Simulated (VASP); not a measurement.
# WS2 (R3m) in VASP: notebook, part 3 of 3

VASP 6.6.1.

**6. Single point, PBE+D3(BJ)**

This run uses another cell than the first one, of 17.73 Å³/atom.

Input file INCAR:

```
ALGO     = Normal         # electronic algorithm
EDIFF    = 1E-7           # SCF threshold, eV
ENCUT    = 520            # plane-wave cutoff, eV
GGA      = PE             # functional
ISIF     = 2              # what is computed and relaxed
ISMEAR   = 0              # smearing method
IVDW     = 12             # dispersion correction
LASPH    = True           # aspherical terms in the spheres
LCHARG   = False          # write CHGCAR
LREAL    = False          # projectors in reciprocal space
LWAVE    = False          # write WAVECAR
NBANDS   = 20             # bands
NELM     = 100            # most SCF steps
PREC     = Accurate       # precision mode
SIGMA    = 0.05           # smearing width, eV
```

Input file KPOINTS:

```
k-points
0
Gamma
  12 12 12
```

Input file POSCAR:

```
WS2
1.0
    1.5944000000      0.9205272692      6.0395756060
   -1.5944000000      0.9205272692      6.0395756060
    0.0000000000     -1.8410545384      6.0395756060
W S
1 2
Direct
    0.9993440419      0.9993440419      0.9993440419
    0.7527816504      0.7527816504      0.7527816504
    0.5791743077      0.5791743077      0.5791743077
```

Potentials or basis: VASP PAW PBE potentials, release 64 (W_sv, S).

Run with:

```bash
> cat potpaw_PBE.64/W_sv/POTCAR potpaw_PBE.64/S/POTCAR > POTCAR
> mpirun -np 1 vasp_std > vasp.out
```

OUTCAR:

```text
EDIFF = 1E-7
   ENCUT = 520
   GGA = PE
   ISIF = 2
   ISMEAR = 0
   IVDW = 12
   LASPH = True
   LREAL = False
   NELM = 100
   PREC = Accurate
 IVDW          = 12

 ion  position               nearest neighbor table
   1  0.999  0.999  0.999-   2 2.42   2 2.42   2 2.42   3 2.42   3 2.42   3 2.42
   2  0.753  0.753  0.753-   1 2.42   1 2.42   1 2.42
   3  0.579  0.579  0.579-   1 2.42   1 2.42   1 2.42

  LATTYP: Found a trigonal (rhomboedric) cell.
 ALAT       =     6.3139492644
 COS(alpha) =     0.8724670542

  Lattice vectors:

 A1 = (   1.5944000000,   0.9205272692,   6.0395756060)
 A2 = (  -1.5944000000,   0.9205272692,   6.0395756060)
 A3 = (   0.0000000000,  -1.8410545384,   6.0395756060)

Analysis of symmetry for initial positions (statically):
=====================================================================
 Subroutine PRICEL returns:
 Original cell was already a primitive cell.

 Routine SETGRP: Setting up the symmetry group for a
 trigonal (rhombohedral) supercell.

 Subroutine GETGRP returns: Found  6 space group operations
 (whereof  6 operations were pure point group operations)
 out of a pool of 12 trial point group operations.

The static configuration has the point symmetry C_3v.

Analysis of symmetry for dynamics (positions and initial velocities):
=====================================================================
 Subroutine PRICEL returns:
 Original cell was already a primitive cell.

 Routine SETGRP: Setting up the symmetry group for a
 trigonal (rhombohedral) supercell.

 Subroutine GETGRP returns: Found  6 space group operations
 (whereof  6 operations were pure point group operations)
 out of a pool of 12 trial point group operations.

The dynamic configuration has the point symmetry C_3v.

 Subroutine INISYM returns: Found  6 space group operations
 (whereof  6 operations are pure point group operations),
 and found     1 'primitive' translations

----------------------------------------------------------------------------------------

                                     Primitive cell

  volume of cell :      53.1853

  direct lattice vectors                    reciprocal lattice vectors
     1.594400000  0.920527269  6.039575606     0.313597592  0.181055654  0.055191516
    -1.594400000  0.920527269  6.039575606    -0.313597592  0.181055654  0.055191516
     0.000000000 -1.841054538  6.039575606     0.000000000 -0.362111308  0.055191516

  length of vectors
     6.313949264  6.313949264  6.313949264     0.366293192  0.366293192  0.366293192

  position of ions in fractional coordinates (direct lattice)
     0.999344042  0.999344042  0.999344042
     0.752781650  0.752781650  0.752781650
     0.579174308  0.579174308  0.579174308

  ion indices of the primitive-cell ions
   primitive index   ion index
                 1           1
                 2           2
                 3           3

----------------------------------------------------------------------------------------

 KPOINTS: k-points

Automatic generation of k-mesh.
 Grid dimensions read from file:
 generate k-points for:   12   12   12

 Generating k-lattice:

  Cartesian coordinates                     Fractional coordinates (reciprocal lattice)
     0.026133133  0.015087971  0.004599293     0.083333333  0.000000000 -0.000000000
    -0.026133133  0.015087971  0.004599293     0.000000000  0.083333333 -0.000000000
     0.000000000 -0.030175942  0.004599293    -0.000000000 -0.000000000  0.083333333

  Length of vectors
     0.030524433  0.030524433  0.030524433

  Shift w.r.t. Gamma in fractional coordinates (k-lattice)
     0.000000000  0.000000000  0.000000000

 Subroutine IBZKPT returns following result:
 ===========================================

 Found    189 irreducible k-points:

 Following reciprocal coordinates:
            Coordinates               Weight
  0.000000  0.000000  0.000000      1.000000
  0.083333  0.000000  0.000000      6.000000
  0.166667 -0.000000  0.000000      6.000000
  0.250000  0.000000  0.000000      6.000000
  0.333333  0.000000 -0.000000      6.000000
  0.416667  0.000000 -0.000000      6.000000
[... 16 lines left out ...]
  0.500000  0.166667 -0.000000     12.000000
 -0.416667  0.166667  0.000000     12.000000
 [... further k-points ...]
   k-points           NKPTS =    189   k-points in BZ     NKDIM =    189   number of bands    NBANDS=     20
   number of dos      NEDOS =    301   number of ions     NIONS =      3
   total plane-waves  NPLWV = 110592
   dimension x,y,z NGX =    48 NGY =   48 NGZ =   48
   dimension x,y,z NGXF=    96 NGYF=   96 NGZF=   96
   ions per type =               1   2
   NGX,Y,Z   is equivalent  to a cutoff of  12.64, 12.64, 12.64 a.u.
   NGXF,Y,Z  is equivalent  to a cutoff of  25.28, 25.28, 25.28 a.u.
 SYSTEM =  unknown system
   PREC   = accura    normal or accurate (medium, high low for compatibility)
   ISTART =      0    job   : 0-new  1-cont  2-samecut
   ICHARG =      2    charge: 1-file 2-atom 10-const
   ISPIN  =      1    spin polarized calculation?
   LNONCOLLINEAR =      F non collinear calculations
   LSORBIT =      F    spin-orbit coupling
   LASPH  =      T    aspherical Exc in radial PAW
   ENCUT  =  520.0 eV  38.22 Ry    6.18 a.u.  11.74 11.74 11.74*2*pi/ulx,y,z
   NELM   =    100;   NELMIN=  2; NELMDL= -5     # of ELM steps
   EDIFF  = 0.1E-06   stopping-criterion for ELM
   LREAL  =      F    real-space projection
   EDIFFG = 0.1E-05   stopping-criterion for IOM
   NSW    =      0    number of steps for IOM
   IBRION =     -1    ionic relax: 0-MD 1-quasi-New 2-CG
   NFREE  =      0    steps in history (QN), initial steepest desc. (CG)
   ISIF   =      2    stress and relaxation
   ISYM   =      2    0-nonsym 1-usesym 2-fastsym
   POTIM  = 0.5000    time-step for ionic-motion
   TEBEG  =    0.0;   TEEND  =   0.0 temperature during run
   PSTRESS=    0.0 pullay stress
   NELECT =      26.0000    total number of electrons
   NUPDOWN=      -1.0000    fix difference up-down
   EMIN   =  10.00;   EMAX   =-10.00  energy-range for DOS
   EFERMI =   0.00;   METHOD = LEGACY
   ISMEAR =     0;   SIGMA  =   0.05  broadening in eV -4-tet -1-fermi 0-gaus
   EFERMI_NEDOS =   21; number of points for ismear=-14 and -15
   IALGO  =     38    algorithm
   IMIX   =      4    mixing-type and parameters
     AMIX     =   0.40;   BMIX     =  1.00
     AMIX_MAG =   1.60;   BMIX_MAG =  1.00
  volume/ion in A,a.u.               =      17.73       119.64
  Fermi-wavevector in a.u.,A,eV,Ry     =   1.289641  2.437068 22.628845  1.663173
  Thomas-Fermi vector in A             =   2.421521
   LORBIT       =      0    0 simple, 1 ext, 2 COOP (PROOUT), +10 PAW based schemes
   GGA     = PE    functional components
   LHFCALC =     F    Hartree Fock is set to
   AEXX    =    0.0000 exact exchange contribution
   IVDW    =    12    specifies the selected vdW correction
   LEPSILON=     F    determine dielectric tensor
   LRPA    =     F    only Hartree local field effects (RPA)
 non-spin polarized calculation
 Gauss-broadening in eV      SIGMA  =   0.05
  energy-cutoff  :      520.00
  volume of cell :       53.19
 maximum number of plane-waves:      1446
   NGX = 23   NGY = 23   NGZ = 23

 number of electron      25.9999999 magnetization

 Free energy of the ion-electron system (eV)
  ---------------------------------------------------
  ext. energy  EPLUGINS =         0.00000000
  ---------------------------------------------------
  free energy    TOTEN  =       -23.60323504 eV

  energy without entropy =      -23.60323504  energy(sigma->0) =      -23.60323504

 E-fermi :   7.9409     XC(G=0): -11.0029

 val. band max:        7.6137075015   @ k =   0.5000   0.5000   0.5000
 cond. band min:       8.5447324698   @ k =  -0.1667   0.1667   0.0000
 fundamental gap:      0.9310249683
 Fermi energy:         7.9409050740

 k-point     1 :       0.0000    0.0000    0.0000
  band No.  band energies     occupation
      1     -67.1688      2.00000
      2     -31.3984      2.00000
      3     -31.2526      2.00000
      4     -31.2526      2.00000
      5      -8.0243      2.00000
      6      -6.0036      2.00000
[... 12 lines left out ...]
     19      15.1390      0.00000
[... 513 lines left out ...]
      4     -31.3356      2.00000
      5      -5.6828      2.00000
      6      -5.3969      2.00000
[... 12 lines left out ...]
     19      15.6052      0.00000
     20      15.7505      0.00000

 [... further k-points ...]

------------------------ aborting loop because EDIFF is reached ----------------------------------------

 Edisp (eV)   -1.28354

 E8    (eV) :    -0.5395

  FORCE on cell =-STRESS in cart. coord.  units (eV):
  Direction    XX          YY          ZZ          XY          YZ          ZX
  --------------------------------------------------------------------------------------
  -------------------------------------------------------------------------------------
  Total      -1.21663    -1.21663    -0.71397     0.00000     0.00000     0.00000
  in kB     -36.65044   -36.65044   -21.50794     0.00000     0.00000     0.00000
  external pressure =      -31.60 kB  Pullay stress =        0.00 kB

 VOLUME and BASIS-vectors are now :
 -----------------------------------------------------------------------------
  energy-cutoff  :      520.00
  volume of cell :       53.19
      direct lattice vectors                 reciprocal lattice vectors
     1.594400000  0.920527269  6.039575606     0.313597592  0.181055654  0.055191516
    -1.594400000  0.920527269  6.039575606    -0.313597592  0.181055654  0.055191516
     0.000000000 -1.841054538  6.039575606     0.000000000 -0.362111308  0.055191516

 POSITION                                       TOTAL-FORCE (eV/Angst)
 -----------------------------------------------------------------------------------
      0.00000      0.00000     18.10684         0.000000      0.000000      0.001164
      0.00000      0.00000     13.63945         0.000000     -0.000000     -0.215032
      0.00000      0.00000     10.49390         0.000000      0.000000      0.213868
 -----------------------------------------------------------------------------------
    total drift:                                0.000000     -0.000000     -0.000278

  FREE ENERGIE OF THE ION-ELECTRON SYSTEM (eV)
  ---------------------------------------------------
  free  energy   TOTEN  =       -24.8867709175 eV

  energy  without entropy=      -24.8867709175  energy(sigma->0) =      -24.88677092
```

It took 5 min on 1 thread of AMD EPYC 9R45 (Zen 5), shared host; peak memory 0.41 GiB.

Results:

```yaml
Free_energy: -24.8868 eV
Pressure: -3.2 GPa
Largest_force: 0.215 eV/Å
Band_gap_on_the_k_mesh: 0.93 eV (least direct gap 1.81 eV)
Dispersion_energy_per_atom: -0.428 eV
```

Forces on the atoms (eV/Å):
```
W    0.000  0.000  0.001
S    0.000  0.000 -0.215
S    0.000  0.000  0.214
```

Stress tensor (GPa, compression positive):
```
-3.67  0.00  0.00
 0.00 -3.67  0.00
 0.00  0.00 -2.15
```

Caveat: the cell stands under tension; spin-orbit coupling is left out, which moves the levels of the heavy elements.

**7. The runs side by side**

```csv
cell,gap on the mesh (eV),pressure (GPa),largest force (eV/Å)
"a = 6.043 Å, angles 30.9°, 3 atoms",0.28,2.5,1.03
"a = 6.309 Å, angles 29.0°, 3 atoms",0.93,0.0,-
"a = 6.577 Å, angles 27.2°, 3 atoms",1.14,-1.7,0.93
"a = 6.048 Å, angles 31.2°, 3 atoms",0.20,-0.7,0.80
"a = 6.314 Å, angles 29.3°, 3 atoms",0.93,-3.2,0.22
```

Alike in all rows: task single point; level PBE+D3(BJ); potentials or basis VASP PAW PBE potentials, release 64 (W_sv, S); no spin polarisation; k mesh 12 × 12 × 12; cutoff (eV) 520; smearing gaussian 0.05 eV.

Caveats: spin-orbit coupling is left out, which moves the levels of the heavy elements; the stress differs along the axes, from -2 to 11 GPa (at least some runs); forces of over 1 eV/Å act on the atoms, so gaps and moduli don't describe the material at rest (at least some runs); the stress differs along the axes, from -11 to 3 GPa (at least some runs); the stress differs along the axes, from -5 to 9 GPa (at least some runs); the cell stands under tension (at least some runs).

Absolute energies hang on the potentials; compare differences alone.
